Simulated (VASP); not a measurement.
Here is a VASP 6.6.1 calculation.

Contents of INCAR:

```
  PREC = Accurate
  ENCUT = 520
  EDIFF = 1E-6
  ISMEAR = 1
  SIGMA = 0.1
  LREAL = F
  LASPH = T
  NELM = 120
  ALGO = Normal
  ISIF = 2
  LWAVE = F
  LCHARG = F
  LDIPOL = T
  IDIPOL = 3
  DIPOL = 0.5 0.5 0.486
  GGA = PE
  NBANDS = 80
  GGA_COMPAT = F
  NELMDL = -8
```

The input KPOINTS:

```
Automatic mesh
0
Gamma
  5 5 1
```

The input POSCAR:

```
Ba2Zr3Al8O8
1.0
    4.2272125028      0.0000000000      0.0000000000
    0.0000000000      4.2272125028      0.0000000000
    0.0000000000      0.0000000000     28.2052355858
Zr O Ba Al
3 8 2 8
Direct
    0.5000000000      0.5000000000      0.2196594129
    0.5000000000      0.5000000000      0.3660844752
    0.5000000000      0.5000000000      0.5147844312
    0.0000000000      0.5000000000      0.2182034231
    0.5000000000      0.0000000000      0.2182034231
    0.5000000000      0.5000000000      0.2899993475
    0.0000000000      0.5000000000      0.3661157511
    0.5000000000      0.0000000000      0.3661157511
    0.5000000000      0.5000000000      0.4404257057
    0.0000000000      0.5000000000      0.5151525023
    0.5000000000      0.0000000000      0.5151525023
    0.0000000000      0.0000000000      0.2861216363
    0.0000000000      0.0000000000      0.4389745856
    0.0000000000      0.5000000000      0.5843106301
    0.5000000000      0.0000000000      0.5843106301
    0.5000000000      0.5000000000      0.6464224167
    0.0000000000      0.0000000000      0.6470158183
    0.0000000000      0.5000000000      0.7117038457
    0.5000000000      0.0000000000      0.7117038457
    0.5000000000      0.5000000000      0.7771958358
    0.0000000000      0.0000000000      0.7787703303
```

Potentials or basis: VASP PAW PBE potentials, release 64 (Zr_sv, O, Ba_sv, Al).

Run with:

```sh
$ cat potpaw_PBE.64/Zr_sv/POTCAR potpaw_PBE.64/O/POTCAR potpaw_PBE.64/Ba_sv/POTCAR potpaw_PBE.64/Al/POTCAR > POTCAR
$ mpirun -np 1 vasp_std > vasp.out
```

(1) Predict the largest force.

(2) What does it give for the band gap on the k mesh?

## Answers

(1) 0.100 eV/Å.

(2) zero (bands 64 and 65 overlap by 0.79 eV).

Caveat: spin-orbit coupling is left out, which moves the levels of the heavy elements.

Time and hardware: the PBE single point behind this (21 atoms in its input) took 20 min on one MPI rank of virtual AMD Turin. The host was shared, so the time is rough.
